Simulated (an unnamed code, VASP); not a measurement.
## Two plane-wave programs on Ta12HCN

Contents of INCAR:

```
ALGO = Normal ; DIPOL = 0.5 0.5 0.467
EDIFF = 1E-6 ; ENCUT = 520
GGA = RE ; IDIPOL = 3
ISIF = 2 ; ISMEAR = -1
LASPH = True ; LCHARG = False
LDIPOL = True ; LREAL = Auto
LWAVE = False ; NBANDS = 84
NELM = 100 ; PREC = Accurate
SIGMA = 0.05
```

Contents of KPOINTS:

```
k-points
0
Gamma
  5 5 1
```

File POSCAR:

```
Ta12HCN
1.0
    5.7202017150      0.0000000000      0.0000000000
   -1.9067339050      5.3930578966      0.0000000000
    0.0000000000      0.0000000000     24.8861251426
Ta C N H
12 1 1 1
Direct
    0.2500000000      0.2500000000      0.3214642679
    0.2500000000      0.7500000000      0.3214642679
    0.7500000000      0.2500000000      0.3214642679
    0.7500000000      0.7500000000      0.3214642679
    0.5000000000      0.5000000000      0.4153022020
    0.5000000000      0.0000000000      0.4153022020
    0.0000000000      0.5000000000      0.4153022020
    0.0000000000      0.0000000000      0.4153022020
    0.7500000000      0.7500000000      0.5091401361
    0.7500000000      0.2500000000      0.5091401361
    0.2500000000      0.7500000000      0.5091401361
    0.2500000000      0.2500000000      0.5091401361
    0.2500000000      0.2500000000      0.6729703820
    0.2500000000      0.2500000000      0.6264745939
    0.2500000000      0.2500000000      0.7155041229
```

Contents of input.yaml:

```yaml
crystal:
  lattice:
    - [5.720201715, 0.0, 0.0]
    - [-1.906733905, 5.3930578966, 0.0]
    - [0.0, 0.0, 24.8861251426]
  atoms:
    - { symbol: Ta, position: [0.25, 0.25, 0.3214642679] }
    - { symbol: Ta, position: [0.25, 0.75, 0.3214642679] }
    - { symbol: Ta, position: [0.75, 0.25, 0.3214642679] }
    - { symbol: Ta, position: [0.75, 0.75, 0.3214642679] }
    - { symbol: Ta, position: [0.5, 0.5, 0.415302202] }
    - { symbol: Ta, position: [0.5, 0.0, 0.415302202] }
    - { symbol: Ta, position: [0.0, 0.5, 0.415302202] }
    - { symbol: Ta, position: [0.0, 0.0, 0.415302202] }
    - { symbol: Ta, position: [0.75, 0.75, 0.5091401361] }
    - { symbol: Ta, position: [0.75, 0.25, 0.5091401361] }
    - { symbol: Ta, position: [0.25, 0.75, 0.5091401361] }
    - { symbol: Ta, position: [0.25, 0.25, 0.5091401361] }
    - { symbol: C, position: [0.25, 0.25, 0.672970382] }
    - { symbol: "N", position: [0.25, 0.25, 0.6264745939] }
    - { symbol: H, position: [0.25, 0.25, 0.7155041229] }
hamiltonian:
  xc: revpbe
  pseudopotentials: { kind: paw }
kpoints:
  mp_grid: { grid: [5, 5, 1] }
scf:
  occupations: { method: fermi_dirac, width: 0.05 }
  n_extra_bands: 37
output:
  forces: true
  eigenvalues: true
  dos: { projected: true, de: 0.05, nscf_kmesh: { grid: [8, 8, 1] } }
  write_density: true
  write_potential: true
  elf: true
  volumetric_format: npy
efield:
  axis: 3
  dipole_correction: true
  ramp_width: 0.04
```

Alike in both runs: functional revPBE; k mesh 5 × 5 × 1; occupations fermi-dirac, width 0.05 eV; no spin polarisation.

```csv
,VASP,unnamed code
version,VASP 6.6.1,unnamed code
potentials or method,"VASP PAW PBE potentials, release 64 (Ta_pv, C, N, H)",unnamed-code PAW
plane-wave cutoff (eV),520,420
valence electrons in the cell,142,166
task,single point,projected density of states
```

The unnamed code gave:

* gap on the k mesh at the Fermi level (eV): none
* rms of the force components (eV/Å): 0.208

Problem. Estimate VASP's values.

Solution. gap on the k mesh at the Fermi level (eV): none; rms of the force components (eV/Å): 0.261.

VASP's potentials were made for PBE, not for revPBE. Atom by atom the forces differ by 0.105 eV/Å (rms over components). A gap of «none» marks a metal or a gap that the smearing closes. The functional is the same, so the differences come from potentials, cutoffs and numerics. VASP's potentials hold 142 valence electrons a cell and the unnamed code's 166, so a difference there can come from the potentials and not from the codes.

Neither program's run includes spin-orbit coupling. Noted on VASP's run: the standard files for N, O and F lose accuracy on very short bonds.

Cost of the runs:

|  | VASP | unnamed code |
| --- | --- | --- |
| wall time | not given | 93 s |
| run on | 1 core | 4 threads |
| processor | Intel Xeon 6975P-C (Granite Rapids) | Arm Neoverse V2 |
| launch command | `mpirun -np 1 vasp_std > vasp.out` | `dft run input.yaml --threads 4 --pin off --max-ram 11264MiB --backend cpu --events-out ev --progress --plain --runs-dir out` |

Each run was timed once on a shared host, so it is rough. A time includes anything else that the run computed. The unnamed code was a development build. These times show the scale of the cost.
